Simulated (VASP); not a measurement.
Set up this calculation in VASP 6.6.1, as the native input.

```
Task                   : single point
Functional             : PBE
Potentials or basis    : VASP PAW PBE potentials, release 64 (Nb_sv)
Cutoff                 : 500 eV
k mesh                 : 18 × 18 × 18
Occupations            : gaussian, width 0.05 eV
Spin                   : no spin polarisation
Dipole correction      : no
Further INCAR settings : ALGO = Normal; EDIFF = 1e-06; NBANDS = 12
```

The structure of Nb lies in POSCAR:

```
Nb
1.0
   -1.6558913586      1.6558913586      1.6558913586
    1.6558913586     -1.6558913586      1.6558913586
    1.6558913586      1.6558913586     -1.6558913586
Nb
1
Direct
    0.0000000000      0.0000000000      0.0000000000
```

The input as run:

INCAR

```
SYSTEM = Nb
PREC = Accurate
ENCUT = 500
EDIFF = 1E-6
ISMEAR = 0
SIGMA = 0.05
LREAL = .FALSE.
LASPH = .TRUE.
NELM = 120
ALGO = Normal
ISIF = 2
LWAVE = .FALSE.
LCHARG = .FALSE.
GGA = PE
NBANDS = 12
GGA_COMPAT = .FALSE.
```

KPOINTS

```
regular mesh
0
G
  18 18 18
  0 0 0
```

Potentials or basis: VASP PAW PBE potentials, release 64 (Nb_sv).

Launch:

```console
$ cat potpaw_PBE.64/Nb_sv/POTCAR > POTCAR
$ mpirun -np 1 vasp_std > vasp.out
```

Results of the run:

```json
{
 "Pressure": "-0.6 GPa",
 "Band gap on the k mesh": "zero (an odd number of electrons rules out a gap without spin polarisation)"
}
```

Wall time 27 s on 1 thread of Intel Xeon 8481C (shared host), peak memory 0.17 GiB.
